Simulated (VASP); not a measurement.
A run of VASP 6.6.1:

File INCAR:

```
PREC = Accurate ; ENCUT = 1000
EDIFF = 1E-6 ; ISMEAR = 0
SIGMA = 0.05 ; LREAL = False
LASPH = True ; NELM = 120
ALGO = Normal ; ISIF = 2
LWAVE = False ; LCHARG = True
LDIPOL = True ; IDIPOL = 3
DIPOL = 0.5 0.5 0.511 ; GGA = PE
IVDW = 12 ; LELF = True
LVHAR = True ; LVACPOTAV = True
NBANDS = 27 ; GGA_COMPAT = False
NELMDL = -8
```

Contents of KPOINTS:

```
Automatic mesh
0
Gamma
  12 12 1
```

File POSCAR:

```
C7O
1.0
    2.4650495083      0.0000000000      0.0000000000
   -1.2325247541      2.1347954958      0.0000000000
    0.0000000000      0.0000000000     26.8487123425
C O
7 1
Direct
    0.6666666667      0.3333333333      0.3165887396
    0.3333333333      0.6666666667      0.3166487054
    0.3302953765      0.6605907530      0.4421031276
   -0.0030312501     -0.0060625001      0.4421564991
    0.0033737264      0.0067474528      0.5679052753
    0.6700298418      0.3400596837      0.5679205664
    0.8601493904      0.7202987809      0.6947650225
    0.8602963673      0.7205927346      0.7370044312
```

Potentials or basis: VASP PAW PBE potentials, release 64 (C_h, O_h).

Launch:

```sh
$ cat potpaw_PBE.64/C_h/POTCAR potpaw_PBE.64/O_h/POTCAR > POTCAR
$ mpirun -np 1 vasp_std > vasp.out
```

Hardware: 1 thread of Intel(R) Xeon(R) Platinum 8259CL CPU @ 2.50GHz (Skylake/Cascade Lake) (shared host).

Task: How long does it take, and how much memory?

Result: Wall time 15 min on 1 thread of Intel(R) Xeon(R) Platinum 8259CL CPU @ 2.50GHz (Skylake/Cascade Lake), on a shared host, peak memory 0.7 GiB. Counts: scf iterations 29, k points 43.
